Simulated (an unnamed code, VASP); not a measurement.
# SiO2 in VASP and in the unnamed code

The input INCAR:

```
SYSTEM = SiO2
ALGO = Normal
EDIFF = 1E-6
ENCUT = 520
GGA = PE
ISIF = 2
ISMEAR = 0
LASPH = .TRUE.
LCHARG = .FALSE.
LREAL = .FALSE.
LWAVE = .FALSE.
NBANDS = 25
NELM = 60
PREC = Accurate
SIGMA = 0.05
```

The input KPOINTS:

```
k-points
0
G
  6 6 10
  0 0 0
```

File POSCAR:

```
SiO2
1.0
    4.1515185303      0.0000000000      0.0000000000
    0.0000000000      4.1515185303      0.0000000000
    0.0000000000      0.0000000000      2.8001992487
Si O
2 4
Direct
    0.5000000000      0.5000000000      0.5000000000
    0.0000000000      0.0000000000      0.0000000000
    0.6930127928      0.6930127928      0.0000000000
    0.1930127928      0.8069872072      0.5000000000
    0.3069872072      0.3069872072      0.0000000000
    0.8069872072      0.1930127928      0.5000000000
```

Input for the unnamed code:

```yaml
crystal:
  lattice:
    - [4.1515185303, 0.0, 0.0]
    - [0.0, 4.1515185303, 0.0]
    - [0.0, 0.0, 2.8001992487]
  atoms:
    - { symbol: Si, position: [0.5, 0.5, 0.5] }
    - { symbol: Si, position: [0.0, 0.0, 0.0] }
    - { symbol: O, position: [0.6930127928, 0.6930127928, 0.0] }
    - { symbol: O, position: [0.1930127928, 0.8069872072, 0.5] }
    - { symbol: O, position: [0.3069872072, 0.3069872072, 0.0] }
    - { symbol: O, position: [0.8069872072, 0.1930127928, 0.5] }
basis:
  ecutwfc: 520.0
kpoints:
  mp_grid: { grid: [6, 6, 10] }
hamiltonian:
  xc: pbe
  pseudopotentials: { kind: paw, paw: { folder: soft_1 } }
scf:
  occupations: { method: gaussian, width: 0.05 }
output:
  forces: true
  stress: true
  eigenvalues: true
```

Alike in both runs: task single point; functional PBE; k mesh 6 × 6 × 10; occupations gaussian, width 0.05 eV; no spin polarisation.

|  | VASP | unnamed code |
| --- | --- | --- |
| version | VASP 6.6.1 | unnamed code |
| potentials or method | VASP PAW PBE potentials, release 64 (Si, O) | scalar-relativistic, plane waves, PAW |
| plane-wave cutoff (eV) | 520 | 520 |
| valence electrons in the cell | 32 | 32 |

```tsv
	VASP	unnamed code	unnamed code less VASP
gap on the k mesh at the Fermi level (eV)	4.77	4.79	+0.019
least direct gap on the mesh (eV)	4.77	4.79	+0.019
pressure (GPa)	-2.0	-2.2	-0.25
traceless stress, the component that is largest in VASP (GPa)	-16.02	-16.33	-0.304
rms of the force components (eV/Å)	0.198	0.196	-0.0024
```

Atom by atom the forces differ by 0.002 eV/Å (rms over components). The functional is the same, so the differences come from potentials, cutoffs and numerics.

Cost of the runs:

- unnamed code: 5.3 s of wall time on 2 threads of an Arm Neoverse N1, started by `dft run input.yaml --threads 2 --pin off --max-ram 4096MiB --backend cpu --events-out ev --progress --plain --runs-dir out`.

Each time is that of a single run on a shared host, so it is rough. A run may also have computed things that aren't shown. The unnamed code was a development build.
